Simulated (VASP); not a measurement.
# O (Fm-3m) in VASP: single point with r2SCAN

Aim: the single point of O with r2SCAN.

Program: VASP 6.6.1. These are calculated values, not measurements. Logs are shortened: lines on timing, memory, paths and dates and some standing lists are left out, and cuts for length are marked.

## Step 1: The cell of the first run

It takes space group Fm-3m (No. 225, cubic). The conventional cell has a = 3.173 Å, b = 3.173 Å, c = 3.173 Å, α = 90.00°, β = 90.00°, γ = 90.00°. O (site symmetry m-3m) has 12 O at 2.24 Å within 3.0 Å.

## Step 2: Single point, r2SCAN

Contents of POSCAR:

```
O
1.0
    0.0000000000      1.5863868670      1.5863868670
    1.5863868670      0.0000000000      1.5863868670
    1.5863868670      1.5863868670      0.0000000000
O
1
Direct
    0.0000000000      0.0000000000      0.0000000000
```

Contents of INCAR.step1:

```
PREC = Accurate
ENCUT = 660
ISMEAR = 1
SIGMA = 0.005
LREAL = False
LASPH = True
NELM = 120
NBANDS = 9
GGA = PE
ALGO = Normal
EDIFF = 1E-5
LWAVE = True
LCHARG = False
GGA_COMPAT = False
```

Contents of INCAR.step2:

```
PREC = Accurate
ENCUT = 660
EDIFF = 1E-6
ISMEAR = 1
SIGMA = 0.005
LREAL = False
LASPH = True
NELM = 120
ALGO = Normal
ISIF = 2
LWAVE = False
LCHARG = True
METAGGA = R2SCAN
LMIXTAU = True
LELF = True
LVHAR = True
NBANDS = 9
ISTART = 1
GGA_COMPAT = False
```

Contents of KPOINTS:

```
regular mesh
0
Gamma
  16 16 16
```

Potentials or basis: VASP PAW PBE potentials, release 64 (O).

The run is started by

```
$ cat potpaw_PBE.64/O/POTCAR > POTCAR
$ cp INCAR.step1 INCAR
$ mpirun -np 1 vasp_std > vasp.out
$ cp INCAR.step2 INCAR
$ mpirun -np 1 vasp_std > vasp.out
```

OUTCAR:

```text
PREC = Accurate
   ENCUT = 660
   EDIFF = 1E-6
   ISMEAR = 1
   LREAL = False
   LASPH = True
   NELM = 120
   ISIF = 2
   METAGGA = R2SCAN
   ISTART = 1

 ion  position               nearest neighbor table
   1  0.000  0.000  0.000-

  LATTYP: Found a face centered cubic cell.
 ALAT       =     3.1727737340

  Lattice vectors:

 A1 = (   0.0000000000,   1.5863868670,   1.5863868670)
 A2 = (   1.5863868670,   0.0000000000,   1.5863868670)
 A3 = (   1.5863868670,   1.5863868670,   0.0000000000)

Analysis of symmetry for initial positions (statically):
=====================================================================
 Subroutine PRICEL returns:
 Original cell was already a primitive cell.

 Routine SETGRP: Setting up the symmetry group for a
 face centered cubic supercell.

 Subroutine GETGRP returns: Found 48 space group operations
 (whereof 48 operations were pure point group operations)
 out of a pool of 48 trial point group operations.

The static configuration has the point symmetry O_h .

Analysis of symmetry for dynamics (positions and initial velocities):
=====================================================================
 Subroutine PRICEL returns:
 Original cell was already a primitive cell.

 Routine SETGRP: Setting up the symmetry group for a
 face centered cubic supercell.

 Subroutine GETGRP returns: Found 48 space group operations
 (whereof 48 operations were pure point group operations)
 out of a pool of 48 trial point group operations.

The dynamic configuration has the point symmetry O_h .

 Subroutine INISYM returns: Found 48 space group operations
 (whereof 48 operations are pure point group operations),
 and found     1 'primitive' translations

----------------------------------------------------------------------------------------

                                     Primitive cell

  volume of cell :       7.9847

  direct lattice vectors                    reciprocal lattice vectors
     0.000000000  1.586386867  1.586386867    -0.315181631  0.315181631  0.315181631
     1.586386867  0.000000000  1.586386867     0.315181631 -0.315181631  0.315181631
     1.586386867  1.586386867  0.000000000     0.315181631  0.315181631 -0.315181631

  length of vectors
     2.243489822  2.243489822  2.243489822     0.545910598  0.545910598  0.545910598

  position of ions in fractional coordinates (direct lattice)
     0.000000000  0.000000000  0.000000000

  ion indices of the primitive-cell ions
   primitive index   ion index
                 1           1

----------------------------------------------------------------------------------------

 KPOINTS: regular mesh

Automatic generation of k-mesh.
 Grid dimensions read from file:
 generate k-points for:   16   16   16

 Generating k-lattice:

  Cartesian coordinates                     Fractional coordinates (reciprocal lattice)
    -0.019698852  0.019698852  0.019698852     0.062500000  0.000000000  0.000000000
     0.019698852 -0.019698852  0.019698852     0.000000000  0.062500000  0.000000000
     0.019698852  0.019698852 -0.019698852     0.000000000  0.000000000  0.062500000

  Length of vectors
     0.034119412  0.034119412  0.034119412

  Shift w.r.t. Gamma in fractional coordinates (k-lattice)
     0.000000000  0.000000000  0.000000000

 Subroutine IBZKPT returns following result:
 ===========================================

 Found    145 irreducible k-points:

 Following reciprocal coordinates:
            Coordinates               Weight
  0.000000  0.000000  0.000000      1.000000
  0.062500  0.000000  0.000000      8.000000
  0.125000  0.000000  0.000000      8.000000
  0.187500  0.000000  0.000000      8.000000
  0.250000  0.000000  0.000000      8.000000
  0.312500  0.000000  0.000000      8.000000
[... 16 lines left out ...]
 -0.125000  0.062500  0.000000     24.000000
 -0.062500  0.062500  0.000000     12.000000
 [... further k-points ...]
   k-points           NKPTS =    145   k-points in BZ     NKDIM =    145   number of bands    NBANDS=      9
   number of dos      NEDOS =    301   number of ions     NIONS =      1
   total plane-waves  NPLWV =   8000
   dimension x,y,z NGX =    20 NGY =   20 NGZ =   20
   dimension x,y,z NGXF=    40 NGYF=   40 NGZF=   40
   ions per type =               1
   NGX,Y,Z   is equivalent  to a cutoff of  14.82, 14.82, 14.82 a.u.
   NGXF,Y,Z  is equivalent  to a cutoff of  29.64, 29.64, 29.64 a.u.
 SYSTEM =  unknown system
   PREC   = accura    normal or accurate (medium, high low for compatibility)
   ISTART =      1    job   : 0-new  1-cont  2-samecut
   ICHARG =      0    charge: 1-file 2-atom 10-const
   ISPIN  =      1    spin polarized calculation?
   LNONCOLLINEAR =      F non collinear calculations
   LSORBIT =      F    spin-orbit coupling
   LASPH  =      T    aspherical Exc in radial PAW
   ENCUT  =  660.0 eV  48.51 Ry    6.96 a.u.   4.70  4.70  4.70*2*pi/ulx,y,z
   NELM   =    120;   NELMIN=  2; NELMDL=  0     # of ELM steps
   EDIFF  = 0.1E-05   stopping-criterion for ELM
   LREAL  =      F    real-space projection
   EDIFFG = 0.1E-04   stopping-criterion for IOM
   NSW    =      0    number of steps for IOM
   IBRION =     -1    ionic relax: 0-MD 1-quasi-New 2-CG
   NFREE  =      0    steps in history (QN), initial steepest desc. (CG)
   ISIF   =      2    stress and relaxation
   ISYM   =      2    0-nonsym 1-usesym 2-fastsym
   POTIM  = 0.5000    time-step for ionic-motion
   TEBEG  =    0.0;   TEEND  =   0.0 temperature during run
   PSTRESS=    0.0 pullay stress
   NELECT =       6.0000    total number of electrons
   NUPDOWN=      -1.0000    fix difference up-down
   EMIN   =  10.00;   EMAX   =-10.00  energy-range for DOS
   EFERMI =   0.00;   METHOD = LEGACY
   ISMEAR =     1;   SIGMA  =   0.01  broadening in eV -4-tet -1-fermi 0-gaus
   EFERMI_NEDOS =   21; number of points for ismear=-14 and -15
   IALGO  =     38    algorithm
   IMIX   =      4    mixing-type and parameters
     AMIX     =   0.40;   BMIX     =  1.00
     AMIX_MAG =   1.60;   BMIX_MAG =  1.00
  volume/ion in A,a.u.               =       7.98        53.88
  Fermi-wavevector in a.u.,A,eV,Ry     =   1.488354  2.812581 30.139580  2.215197
  Thomas-Fermi vector in A             =   2.601399
   LORBIT       =      0    0 simple, 1 ext, 2 COOP (PROOUT), +10 PAW based schemes
   METAGGA = R2SCAN    functional components
   LHFCALC =     F    Hartree Fock is set to
   AEXX    =    0.0000 exact exchange contribution
   IVDW    =     0    specifies the selected vdW correction
   LEPSILON=     F    determine dielectric tensor
   LRPA    =     F    only Hartree local field effects (RPA)
 non-spin polarized calculation
 Methfessel and Paxton  Order N= 1 SIGMA  =   0.01
  energy-cutoff  :      660.00
  volume of cell :        7.98
 maximum number of plane-waves:       331
   NGX =  9   NGY =  9   NGZ =  9

 number of electron       5.9999999 magnetization

 Free energy of the ion-electron system (eV)
  ---------------------------------------------------
  ext. energy  EPLUGINS =         0.00000000
  ---------------------------------------------------
  free energy    TOTEN  =        -2.98032374 eV

  energy without entropy =       -2.98031658  energy(sigma->0) =       -2.98032135

 E-fermi :   1.5245     XC(G=0): -12.7771

 val. band max:        1.5236695441   @ k =  -0.3750   0.1250   0.0000
 cond. band min:       1.5525206913   @ k =  -0.3750   0.3125   0.0625
 fundamental gap:      0.0288511472
 Fermi energy:         1.5244637327

 k-point     1 :       0.0000    0.0000    0.0000
  band No.  band energies     occupation
      1     -20.6598      2.00000
      2       3.4484      0.00000
      3       3.4484      0.00000
      4       3.4484      0.00000
      5      20.9942      0.00000
      6      37.4976      0.00000
      7      37.4976      0.00000
      8      37.4976      0.00000
      9      42.7139      0.00000

 k-point     2 :       0.0625    0.0000    0.0000
  band No.  band energies     occupation
      1     -20.5465      2.00000
      2       3.1213      0.00000
      3       3.4145      0.00000
      4       3.4145      0.00000
      5      21.2154      0.00000
      6      36.0189      0.00000
      7      37.6401      0.00000
      8      37.6401      0.00000
      9      44.3874      0.00000

 k-point     3 :       0.1250    0.0000    0.0000
  band No.  band energies     occupation
      1     -20.2119      2.00000
      2       2.2039      0.00000
      3       3.3186      0.00000
      4       3.3186      0.00000
      5      21.8108      0.00000
      6      33.6685      0.00000
      7      37.9348      0.00000
      8      37.9348      0.00000
      9      45.5915      0.00000

 k-point     4 :       0.1875    0.0000    0.0000
  band No.  band energies     occupation
      1     -19.6732      2.00000
      2       0.8556      2.00000
      3       3.1781      0.00000
      4       3.1781      0.00000
      5      22.6129      0.00000
      6      31.5836      0.00000
      7      37.9577      0.00000
      8      37.9577      0.00000
      9      44.4748      0.00000
[... 205 lines left out ...]
 k-point    22 :      -0.1875    0.0625    0.0000
  band No.  band energies     occupation
      1     -19.3601      2.00000
      2       0.3107      2.00000
      3       2.7651      0.00000
      4       3.2379      0.00000
      5      23.0302      0.00000
      6      30.8713      0.00000
      7      36.5601      0.00000
      8      38.3401      0.00000
      9      42.6812      0.00000

 k-point    23 :      -0.1250    0.0625    0.0000
  band No.  band energies     occupation
      1     -19.9566      2.00000
      2       1.6956      0.00000
      3       2.9807      0.00000
      4       3.3613      0.00000
      5      22.2205      0.00000
      6      32.6348      0.00000
      7      37.2572      0.00000
      8      38.4516      0.00000
      9      43.0618      0.00000

 k-point    24 :      -0.0625    0.0625    0.0000
  band No.  band energies     occupation
      1     -20.3594      2.00000
      2       2.6834      0.00000
      3       3.2104      0.00000
      4       3.4242      0.00000
      5      21.5587      0.00000
      6      34.5782      0.00000
      7      37.5627      0.00000
      8      37.9683      0.00000
      9      44.9513      0.00000

 [... further k-points ...]

------------------------ aborting loop because EDIFF is reached ----------------------------------------

  FORCE on cell =-STRESS in cart. coord.  units (eV):
  Direction    XX          YY          ZZ          XY          YZ          ZX
  --------------------------------------------------------------------------------------
  -------------------------------------------------------------------------------------
  Total       -0.3037663     -0.3037663     -0.3037663     -0.0000000     -0.0000000      0.0000000
  in kB      -60.9526962    -60.9526962    -60.9526962     -0.0000000     -0.0000000      0.0000000
  external PRESSURE =     -60.9526962 kB  Pullay stress =       0.0000000 kB

 VOLUME and BASIS-vectors are now :
 -----------------------------------------------------------------------------
  energy-cutoff  :      660.00
  volume of cell :        7.98
      direct lattice vectors                 reciprocal lattice vectors
     0.000000000  1.586386867  1.586386867    -0.315181631  0.315181631  0.315181631
     1.586386867  0.000000000  1.586386867     0.315181631 -0.315181631  0.315181631
     1.586386867  1.586386867  0.000000000     0.315181631  0.315181631 -0.315181631

 POSITION                                       TOTAL-FORCE (eV/Angst)
 -----------------------------------------------------------------------------------
      0.00000      0.00000      0.00000        -0.000000      0.000000      0.000000
 -----------------------------------------------------------------------------------
    total drift:                                0.000000      0.000000      0.000000

  FREE ENERGIE OF THE ION-ELECTRON SYSTEM (eV)
  ---------------------------------------------------
  free  energy   TOTEN  =        -2.9803237381 eV

  energy  without entropy=       -2.9803165767  energy(sigma->0) =       -2.98032135
```

Run time: 23 s. Hardware: 1 thread of Intel Xeon 6975P-C (Granite Rapids), shared host; peak memory 0.13 GiB.

What came out:

```yaml
Free_energy: -2.9803 eV
Pressure: -6.1 GPa
Band_gap_on_the_k_mesh: zero (bands 3 and 4 overlap by 3.46 eV)
```

Caveat: the cell stands under tension; the PAW data sets were made with another functional, which shifts forces and pressure a little.

The gap in the log of VASP goes by the Fermi energy; the results here count the filled bands.